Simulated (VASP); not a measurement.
Input of a VASP 6.6.1 run:

File INCAR:

```
PREC = Accurate
ENCUT = 520
EDIFF = 1E-7
ISMEAR = 0
SIGMA = 0.1
LREAL = False
LASPH = True
NELM = 60
ALGO = Normal
ISIF = 2
LWAVE = False
LCHARG = True
GGA = PE
LELF = True
LVHAR = True
NBANDS = 31
```

Contents of KPOINTS:

```
regular mesh
0
Gamma
  10 10 10
```

Contents of POSCAR:

```
MgCd2Te3
1.0
   -2.3286930126      4.4562832403      4.7399580626
    2.3286930126     -4.4562832403      4.7399580626
    2.3286930126      4.4562832403     -4.7399580626
Mg Cd Te
1 2 3
Direct
    0.5000000000      0.0000000000      0.5000000000
    0.8047591614      0.3047591614      0.5000000000
    0.1952408386      0.6952408386      0.5000000000
    0.3125937257      0.5000000000      0.8125937257
    0.6874062743      0.5000000000      0.1874062743
    0.0000000000      0.0000000000      0.0000000000
```

Potentials or basis: VASP PAW PBE potentials, release 64 (Mg, Cd, Te).

Command:

```bash
$ cat potpaw_PBE.64/Mg/POTCAR potpaw_PBE.64/Cd/POTCAR potpaw_PBE.64/Te/POTCAR > POTCAR
$ mpirun -np 1 vasp_std > vasp.out
```

Q: What does it give for the pressure?

A: 0.0 GPa.

Q: Predict the largest force.

A: 0.023 eV/Å.

Q: What does it give for the band gap on the k mesh?

A: Zero (bands 22 and 23 overlap by 0.65 eV).

Forces on the atoms (eV/Å):
```
Mg   0.000  0.000  0.000
Cd   0.000  0.000 -0.023
Cd   0.000  0.000  0.023
Te   0.000  0.010  0.000
Te   0.000 -0.010  0.000
Te   0.000  0.000  0.000
```

Caveat: semilocal functionals underestimate gaps, and a narrow one can read as zero; spin-orbit coupling is left out, which moves the levels of the heavy elements.

The PBE single point behind this (6 atoms in its input) took 53 min of wall time on one MPI rank of Intel Xeon 8259CL. The host was shared with other jobs.
